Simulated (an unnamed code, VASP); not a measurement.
## One calculation of BaNF, two programs

Contents of POSCAR:

```
BaNF
1.0
    3.9988660000      0.0000000000      0.0000000000
    0.0000000000      3.9988660000      0.0000000000
    0.0000000000      0.0000000000      6.8412050000
Ba N F
2 2 2
Direct
    0.2500000000      0.2500000000      0.1704000000
    0.7500000000      0.7500000000      0.8296000000
    0.2500000000      0.2500000000      0.6522000000
    0.7500000000      0.7500000000      0.3478000000
    0.7500000000      0.2500000000      0.0000000000
    0.2500000000      0.7500000000      0.0000000000
```

INCAR.step1

```
PREC = Accurate ; ENCUT = 520
EDIFF = 1E-5 ; ISMEAR = -1
SIGMA = 0.1 ; LREAL = False
LASPH = True ; NELM = 120
ALGO = Normal ; ISIF = 2
LWAVE = True ; NBANDS = 31
GGA = PE ; GGA_COMPAT = False
```

The input INCAR.step2:

```
PREC = Accurate ; ENCUT = 520
EDIFF = 1E-6 ; ISMEAR = -1
SIGMA = 0.1 ; LREAL = False
LASPH = True ; NELM = 120
ALGO = Normal ; ISIF = 2
LWAVE = False ; LCHARG = True
GGA = PE ; LHFCALC = True
AEXX = 0.25 ; PRECFOCK = Normal
LELF = True ; LVHAR = True
NBANDS = 31 ; ISTART = 1
GGA_COMPAT = False
```

KPOINTS

```
regular mesh
0
Gamma
  3 3 2
```

Input for the unnamed code:

```yaml
crystal:
  lattice:
    - [3.998866, 0.0, 0.0]
    - [0.0, 3.998866, 0.0]
    - [0.0, 0.0, 6.841205]
  atoms:
    - { symbol: Ba, position: [0.25, 0.25, 0.1704] }
    - { symbol: Ba, position: [0.75, 0.75, 0.8296] }
    - { symbol: "N", position: [0.25, 0.25, 0.6522] }
    - { symbol: "N", position: [0.75, 0.75, 0.3478] }
    - { symbol: F, position: [0.75, 0.25, 0.0] }
    - { symbol: F, position: [0.25, 0.75, 0.0] }
  symmetry: { tolerance: 0.0003 }
kpoints:
  mp_grid: { grid: [3, 3, 2], shift: [0, 0, 0] }
magnetization:
  spin_polarized: false
scf:
  occupations: { method: fermi_dirac }
hamiltonian:
  pseudopotentials: { kind: paw }
  xc: pbe0
basis:
  ecutwfc: 420
  fft_grid_basis: typed
output:
  forces: true
  stress: true
  eigenvalues: true
  bader: true
  populations: true
  elf: true
  write_potential: true
  volumetric_format: npy
  dos:
    e_range: [-12, 8]
    de: 0.05
    projected: { site_lists: { Ba: [Ba], F: [F], "N": ["N"] } }
    method: { smearing: { sigma: 0.1, scheme: gaussian } }
```

Alike in both runs: task single point; functional PBE0; k mesh 3 × 3 × 2; no spin polarisation.

|  | VASP | unnamed code |
| --- | --- | --- |
| version | VASP 6.6.1 | unnamed code |
| potentials or method | VASP PAW PBE potentials, release 64 (Ba_sv, N, F) | PAW plane waves |
| plane-wave cutoff (eV) | 520 | 420 |
| occupations | fermi-dirac, width 0.1 eV | fermi-dirac |
| valence electrons in the cell | 44 | 44 |

|  | VASP | unnamed code | unnamed code less VASP |
| --- | --- | --- | --- |
| pressure (GPa) | 21.0 | 18.5 | -2.45 |
| traceless stress, the component that is largest in VASP (GPa) | -8.47 | -7.73 | +0.732 |
| rms of the force components (eV/Å) | 2.333 | 2.154 | -0.1785 |

Atom by atom the forces differ by 0.180 eV/Å (rms over components). The unnamed code's warnings: filled band counts differ across k points, stress exchange threshold loose, stress scf threshold loose.

The k mesh is coarse, so the values compare programs but aren't converged. Neither program's run includes spin-orbit coupling.
